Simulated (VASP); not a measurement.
The system is V.

```xyz
2
Lattice="0.0000 2.4583 2.4583 2.4583 0.0000 2.4583 2.4583 2.4583 0.0000" Properties=species:S:1:pos:R:3 pbc="T T T"
V    -0.6146   -0.6146   -0.6146
V     0.6146    0.6146    0.6146
```

This isn't the form of V at room conditions, which is bcc.

Base run:

| Property | Result |
| --- | --- |
| Program | VASP 6.6.1 |
| Functional | PBEsol |
| Dispersion | D3(BJ) |
| Potentials or basis | VASP PAW PBE potentials, release 64 (V_sv) |
| Cutoff | 500 eV |
| k mesh | 14 × 14 × 14 |
| Occupations | fermi-dirac, width 0.08 eV |
| Spin | no spin polarisation |

Its results: band gap on the k mesh zero (bands 13 and 14 overlap by 1.78 eV); pressure 11.2 GPa.

Q: The run is repeated on the same cell with these changes: dispersion from D3(BJ) to none. What comes out?

A: Band gap on the k mesh zero (bands 13 and 14 overlap by 1.78 eV); pressure 17.8 GPa.

Dispersion adds attraction, which lowers the pressure at fixed volume and, as a term added to the energy, leaves the levels alone.

Caveats: the cell stands under pressure; the PAW data sets were made with another functional, which shifts forces and pressure a little.

Wall time of the runs with 2 atoms in the input: PBEsol single point, 45 s; PBEsol+D3(BJ) single point, 57 s. They ran on one MPI rank of Intel Xeon 8481C. Launch command: `mpirun -np 1 vasp_std > vasp.out`. This isn't a like-for-like benchmark. The hosts were shared, so the times are rough.
